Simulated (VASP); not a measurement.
# I (R-3m) in VASP: notebook

The runs below take I through electric field gradients, with LDA.

Program: VASP 6.6.1. These are calculated values, not measurements. Logs are shortened: lines on timing, memory, paths and dates and some standing lists are left out, and cuts for length are marked.

## Step 1: The cell of the first run

Symmetry: R-3m, No. 166, trigonal system. Conventional cell: a = 4.935 Å, b = 4.935 Å, c = 12.089 Å, α = 90.00°, β = 90.00°, γ = 120.00°. I (site symmetry 3m) has 4 I at 2.48 to 3.24 Å within 3.3 Å.

## Step 2: Electric field gradients, LDA (shortest bond scaled by 0.82)

Input file INCAR:

```
PREC = Accurate
ENCUT = 520
EDIFF = 1E-8
ISMEAR = -1
SIGMA = 0.05
LREAL = F
LASPH = T
NELM = 100
ALGO = Normal
ISIF = 2
LWAVE = F
LCHARG = F
GGA = CA
LEFG = T
NBANDS = 14
```

Input file KPOINTS:

```
regular mesh
0
Gamma
  8 8 8
```

Input file POSCAR:

```
I
1.0
    0.0000000000      3.4897660234      3.4897660234
    3.4897660234      0.0000000000      3.4897660234
    3.4897660234      3.4897660234      0.0000000000
I
2
Direct
   -0.1925000000     -0.1025000000     -0.1025000000
    0.1925000000      0.1025000000      0.1025000000
```

Potentials or basis: VASP PAW LDA potentials, release 64 (I).

Command:

```console
cat potpaw_LDA.64/I/POTCAR > POTCAR
mpirun -np 1 vasp_std > vasp.out
```

OUTCAR:

```text
PREC = Accurate
   ENCUT = 520
   EDIFF = 1E-8
   ISMEAR = -1
   LREAL = F
   LASPH = T
   NELM = 100
   ISIF = 2
   GGA = CA

 ion  position               nearest neighbor table
   1  0.807  0.898  0.898-   2 2.48   2 3.24   2 3.24   2 3.24
   2  0.193  0.102  0.102-   1 2.48   1 3.24   1 3.24   1 3.24

  LATTYP: Found a face centered cubic cell.
 ALAT       =     6.9795320468

  Lattice vectors:

 A1 = (   0.0000000000,   3.4897660234,   3.4897660234)
 A2 = (   3.4897660234,   0.0000000000,   3.4897660234)
 A3 = (   3.4897660234,   3.4897660234,   0.0000000000)

Analysis of symmetry for initial positions (statically):
=====================================================================
 Subroutine PRICEL returns:
 Original cell was already a primitive cell.

 Routine SETGRP: Setting up the symmetry group for a
 face centered cubic supercell.

 Subroutine GETGRP returns: Found 12 space group operations
 (whereof  4 operations were pure point group operations)
 out of a pool of 48 trial point group operations.

The static configuration has the point symmetry C_2h.
 The point group associated with its full space group is D_3d.

Analysis of symmetry for dynamics (positions and initial velocities):
=====================================================================
 Subroutine PRICEL returns:
 Original cell was already a primitive cell.

 Routine SETGRP: Setting up the symmetry group for a
 face centered cubic supercell.

 Subroutine GETGRP returns: Found 12 space group operations
 (whereof  4 operations were pure point group operations)
 out of a pool of 48 trial point group operations.

The dynamic configuration has the point symmetry C_2h.
 The point group associated with its full space group is D_3d.

 Subroutine INISYM returns: Found 12 space group operations
 (whereof  4 operations are pure point group operations),
 and found     1 'primitive' translations

----------------------------------------------------------------------------------------

                                     Primitive cell

[... 132 lines left out ...]
  ext. energy  EPLUGINS =         0.00000000
  ---------------------------------------------------
  free energy    TOTEN  =        -2.36770129 eV

  energy without entropy =       -2.36217062  energy(sigma->0) =       -2.36493595

 E-fermi :   4.0279     XC(G=0):  -8.1056

 val. band max:        3.9950338803   @ k =   0.0000   0.0000   0.0000
 cond. band min:       4.0338424815   @ k =  -0.1250   0.1250   0.0000
 fundamental gap:      0.0388086012
 Fermi energy:         4.0278555447

 k-point     1 :       0.0000    0.0000    0.0000
  band No.  band energies     occupation
      1     -11.9992      2.00000
      2      -7.1065      2.00000
      3      -2.5326      2.00000
      4       0.8514      2.00000
      5       0.8514      2.00000
      6       0.8677      2.00000
      7       0.8677      2.00000
      8       3.9950      1.31692
      9       6.8405      0.00000
     10       9.8306      0.00000
     11       9.8306      0.00000
     12      10.4659      0.00000
     13      10.4659      0.00000
     14      12.3663      0.00000
[... 377 lines left out ...]
      1     -11.7430      2.00000
      2      -7.7205      2.00000
      3      -2.5745      2.00000
      4      -0.5280      2.00000
      5       0.1893      2.00000
      6       1.5490      2.00000
      7       2.3983      2.00000
      8       4.6949      0.00000
      9       8.1809      0.00000
     10       9.3230      0.00000
     11       9.8469      0.00000
     12      11.0284      0.00000
     13      12.1972      0.00000
     14      12.6532      0.00000

 [... further k-points ...]
[... 5 lines left out ...]
  --------------------------------------------------------------------------------------
  -------------------------------------------------------------------------------------
  Total        6.3447286      6.3447286      6.3447286     -3.5374027      3.5374027     -3.5374027
  in kB      119.5927100    119.5927100    119.5927100    -66.6770160     66.6770160    -66.6770160
  external PRESSURE =     119.5927100 kB  Pullay stress =       0.0000000 kB

 VOLUME and BASIS-vectors are now :
 -----------------------------------------------------------------------------
  energy-cutoff  :      520.00
  volume of cell :       85.00
      direct lattice vectors                 reciprocal lattice vectors
     0.000000000  3.489766023  3.489766023    -0.143276081  0.143276081  0.143276081
     3.489766023  0.000000000  3.489766023     0.143276081 -0.143276081  0.143276081
     3.489766023  3.489766023  0.000000000     0.143276081  0.143276081 -0.143276081

 POSITION                                       TOTAL-FORCE (eV/Angst)
 -----------------------------------------------------------------------------------
      6.26413      5.95005      5.95005        -1.191008      1.191008      1.191008
      0.71540      1.02948      1.02948         1.191008     -1.191008     -1.191008
 -----------------------------------------------------------------------------------
    total drift:                               -0.000000     -0.000000     -0.000000

  FREE ENERGIE OF THE ION-ELECTRON SYSTEM (eV)
  ---------------------------------------------------
  free  energy   TOTEN  =        -2.3677012925 eV

  energy  without entropy=       -2.3621706159  energy(sigma->0) =       -2.36493595

 Electric field gradients (V/A^2)
---------------------------------------------------------------------
 ion       V_xx      V_yy      V_zz      V_xy      V_xz      V_yz
---------------------------------------------------------------------
   1       0.000    -0.000    -0.000  -548.421  -548.421   548.421
   2       0.000    -0.000    -0.000  -548.421  -548.421   548.421
---------------------------------------------------------------------

 Electric field gradients after diagonalization (V/A^2)
 (convention: |V_zz| > |V_xx| > |V_yy|)
----------------------------------------------------------------------
 ion       V_xx      V_yy      V_zz     asymmetry (V_yy - V_xx)/ V_zz
----------------------------------------------------------------------
   1    -548.421  -548.421  1096.842       0.000
   2    -548.421  -548.421  1096.842       0.000
----------------------------------------------------------------------

           NMR quadrupolar parameters

 Cq : quadrupolar parameter    Cq=e*Q*V_zz/h
 eta: asymmetry parameters     (V_yy - V_xx)/ V_zz
 Q  : nuclear electric quadrupole moment in mb (millibarn)
----------------------------------------------------------------------
 ion       Cq(MHz)       eta       Q (mb)
----------------------------------------------------------------------
   1       2.652       0.000       1.000
   2       2.652       0.000       1.000
----------------------------------------------------------------------
```

OSZICAR:

```text
N       E                     dE             d eps       ncg     rms          rms(c)
DAV:   1     0.720997318476E+02    0.72100E+02   -0.52159E+03  1820   0.798E+02
DAV:   2     0.275314092790E+01   -0.69347E+02   -0.63766E+02  2474   0.129E+02
DAV:   3    -0.239941692100E+01   -0.51526E+01   -0.51247E+01  2426   0.406E+01
DAV:   4    -0.250675461292E+01   -0.10734E+00   -0.10733E+00  2502   0.686E+00
DAV:   5    -0.250828807600E+01   -0.15335E-02   -0.15334E-02  2490   0.749E-01    0.135E+01
DAV:   6    -0.240386510622E+01    0.10442E+00   -0.66166E-02  2162   0.128E+00    0.858E+00
DAV:   7    -0.237059772100E+01    0.33267E-01   -0.13001E-01  2258   0.175E+00    0.376E-01
DAV:   8    -0.236767502387E+01    0.29227E-02   -0.14434E-02  2078   0.676E-01    0.226E-01
DAV:   9    -0.236768944382E+01   -0.14420E-04   -0.34147E-04  2330   0.124E-01    0.126E-01
DAV:  10    -0.236769979937E+01   -0.10356E-04   -0.47854E-05  2210   0.390E-02    0.264E-02
DAV:  11    -0.236770075072E+01   -0.95135E-06   -0.20242E-06  2360   0.935E-03    0.729E-03
DAV:  12    -0.236770125612E+01   -0.50540E-06   -0.66191E-07  2152   0.419E-03    0.341E-03
DAV:  13    -0.236770128716E+01   -0.31035E-07   -0.57720E-08  2362   0.129E-03    0.136E-03
DAV:  14    -0.236770129250E+01   -0.53438E-08   -0.67468E-09  1654   0.458E-04
   1 F= -.23677013E+01 E0= -.23649360E+01  d E =-.553068E-02
```

Wall time 48 s (1 thread of Intel Xeon 8481C, shared host); peak memory 0.23 GiB.

Results:

| Item | Value |
| --- | --- |
| Free energy | -2.3677 eV |
| Pressure | 12.0 GPa |
| Largest force | 2.063 eV/Å |
| Band gap on the k mesh | zero (bands 7 and 8 overlap by 0.34 eV) |
| Largest electric field gradient by atom | I +1096.8 V/Å² |

Forces on the atoms (eV/Å):
```
I   -1.191  1.191  1.191
I    1.191 -1.191 -1.191
```

Stress tensor (GPa, compression positive):
```
11.96 -6.67 -6.67
-6.67 11.96  6.67
-6.67  6.67 11.96
```

Levels at points of the mesh, in eV from the Fermi level:
| k point | band 4 | band 5 | band 6 | band 7 | band 8 | band 9 | band 10 | band 11 |
| --- | --- | --- | --- | --- | --- | --- | --- | --- |
| (0.00, 0.00, 0.00) | -3.18 | -3.18 | -3.16 | -3.16 | -0.03 | 2.81 | 5.80 | 5.80 |
| (0.50, 0.00, 0.00) | -4.81 | -4.81 | -0.70 | -0.70 | 1.26 | 2.95 | 5.31 | 5.31 |
| (0.00, 0.50, 0.00) | -5.14 | -3.71 | -2.87 | -0.29 | 0.66 | 4.68 | 5.10 | 5.77 |
| (0.50, 0.50, 0.00) | -5.30 | -3.92 | -2.42 | 0.20 | 1.36 | 3.43 | 5.44 | 6.58 |

Electric field gradients, principal values (V/Å²):
```csv
atom,least,middle,greatest (by size)
1 I,-548.421,-548.421,1096.842
2 I,-548.421,-548.421,1096.842
```

Caveat: the cell differs from its parent crystal (shortest bond scaled by 0.82); the cell stands under pressure; without QUAD_EFG the Cq values of the log hold for a quadrupole moment of 1 mb, not for the nuclei; spin-orbit coupling is left out, which moves the levels of the heavy elements; forces of over 1 eV/Å act on the atoms, so gaps and moduli don't describe the material at rest.

## Step 3: Electric field gradients, LDA (shortest bond scaled by 0.58)

Input file INCAR:

```
SYSTEM = I
PREC     = Accurate       ! precision mode
ENCUT    = 520            ! plane-wave cutoff, eV
EDIFF    = 1E-8           ! SCF threshold, eV
ISMEAR   = -1             ! smearing method
SIGMA    = 0.05           ! smearing width, eV
LREAL    = .FALSE.        ! projectors in reciprocal space
LASPH    = .TRUE.         ! aspherical terms in the spheres
NELM     = 60             ! most SCF steps
ALGO     = Normal         ! electronic algorithm
ISIF     = 2              ! what is computed and relaxed
LWAVE    = .FALSE.        ! write WAVECAR
LCHARG   = .FALSE.        ! write CHGCAR
LEFG     = .TRUE.       
NBANDS   = 14             ! bands
```

Input file KPOINTS:

```
regular mesh
0
G
  8 8 8
  0 0 0
```

Input file POSCAR:

```
I
1.0
    0.0000000000      3.4897660234      3.4897660234
    3.4897660234      0.0000000000      3.4897660234
    3.4897660234      3.4897660234      0.0000000000
I
2
Direct
   -0.2825000000     -0.0725000000     -0.0725000000
    0.2825000000      0.0725000000      0.0725000000
```

Potentials or basis: VASP PAW LDA potentials, release 64 (I).

Command:

```console
cat potpaw_LDA.64/I/POTCAR > POTCAR
mpirun -np 1 vasp_std > vasp.out
```

OUTCAR:

```text
SYSTEM = I
   PREC = Accurate
   ENCUT = 520
   EDIFF = 1E-8
   ISMEAR = -1
   LREAL = .FALSE.
   LASPH = .TRUE.
   NELM = 60
   ISIF = 2

 ion  position               nearest neighbor table
   1  0.718  0.928  0.928-   2 1.75
   2  0.282  0.072  0.072-   1 1.75

 -----------------------------------------------------------------------------
|                                                                             |
|           W    W    AA    RRRRR   N    N  II  N    N   GGGG   !!!           |
|           W    W   A  A   R    R  NN   N  II  NN   N  G    G  !!!           |
|           W    W  A    A  R    R  N N  N  II  N N  N  G       !!!           |
|           W WW W  AAAAAA  RRRRR   N  N N  II  N  N N  G  GGG   !            |
|           WW  WW  A    A  R   R   N   NN  II  N   NN  G    G                |
|           W    W  A    A  R    R  N    N  II  N    N   GGGG   !!!           |
|                                                                             |
|     The distance between some ions is very small. Please check the          |
|     nearest-neighbor list in the OUTCAR file.                               |
|     I HOPE YOU KNOW WHAT YOU ARE DOING!                                     |
|                                                                             |
[... 625 lines left out ...]
      6.47352      5.74067      5.74067       -48.629964     48.629964     48.629964
      0.50602      1.23887      1.23887        48.629964    -48.629964    -48.629964
 -----------------------------------------------------------------------------------
    total drift:                                0.000000      0.000000      0.000000

  FREE ENERGIE OF THE ION-ELECTRON SYSTEM (eV)
  ---------------------------------------------------
  free  energy   TOTEN  =        16.9211679134 eV

  energy  without entropy=       16.9211827457  energy(sigma->0) =       16.92117533

 Electric field gradients (V/A^2)
---------------------------------------------------------------------
 ion       V_xx      V_yy      V_zz      V_xy      V_xz      V_yz
---------------------------------------------------------------------
   1       0.000    -0.000    -0.000   -94.231   -94.231    94.231
   2       0.000    -0.000    -0.000   -94.231   -94.231    94.231
---------------------------------------------------------------------

 Electric field gradients after diagonalization (V/A^2)
 (convention: |V_zz| > |V_xx| > |V_yy|)
----------------------------------------------------------------------
 ion       V_xx      V_yy      V_zz     asymmetry (V_yy - V_xx)/ V_zz
----------------------------------------------------------------------
   1     -94.231   -94.231   188.463       0.000
   2     -94.231   -94.231   188.463       0.000
----------------------------------------------------------------------

           NMR quadrupolar parameters

 Cq : quadrupolar parameter    Cq=e*Q*V_zz/h
 eta: asymmetry parameters     (V_yy - V_xx)/ V_zz
 Q  : nuclear electric quadrupole moment in mb (millibarn)
----------------------------------------------------------------------
 ion       Cq(MHz)       eta       Q (mb)
----------------------------------------------------------------------
   1       0.456       0.000       1.000
   2       0.456       0.000       1.000
----------------------------------------------------------------------
```

Run time: 51 s. Hardware: 1 thread of Intel Xeon 8481C, shared host; peak memory 0.22 GiB.

What came out:

| Property | Result |
| --- | --- |
| Free energy | 16.9212 eV |
| Pressure | 95.6 GPa |
| Largest force | 84.230 eV/Å |
| Band gap on the k mesh | 0.68 eV (least direct gap 1.29 eV) |
| Largest electric field gradient by atom | I +188.5 V/Å² |

Forces in eV/Å, atoms in the order of the input:
```
I   -48.630  48.630  48.630
I    48.630 -48.630 -48.630
```

Stress tensor (GPa, compression positive):
```
 95.62 -94.08 -94.08
-94.08  95.62  94.08
-94.08  94.08  95.62
```

Electric field gradients, principal values (V/Å²):
| atom | least | middle | greatest (by size) |
| --- | --- | --- | --- |
| 1 I | -94.231 | -94.231 | 188.463 |
| 2 I | -94.231 | -94.231 | 188.463 |

Caveat: the cell differs from its parent crystal (shortest bond scaled by 0.58); atoms lie so close that the PAW spheres overlap strongly, which falsifies energies and pressures; the cell stands under pressure; without QUAD_EFG the Cq values of the log hold for a quadrupole moment of 1 mb, not for the nuclei; spin-orbit coupling is left out, which moves the levels of the heavy elements; forces of over 1 eV/Å act on the atoms, so gaps and moduli don't describe the material at rest.

(Part 1 of 2 ends here.)

The gap in the log of VASP goes by the Fermi energy; the results here count the filled bands.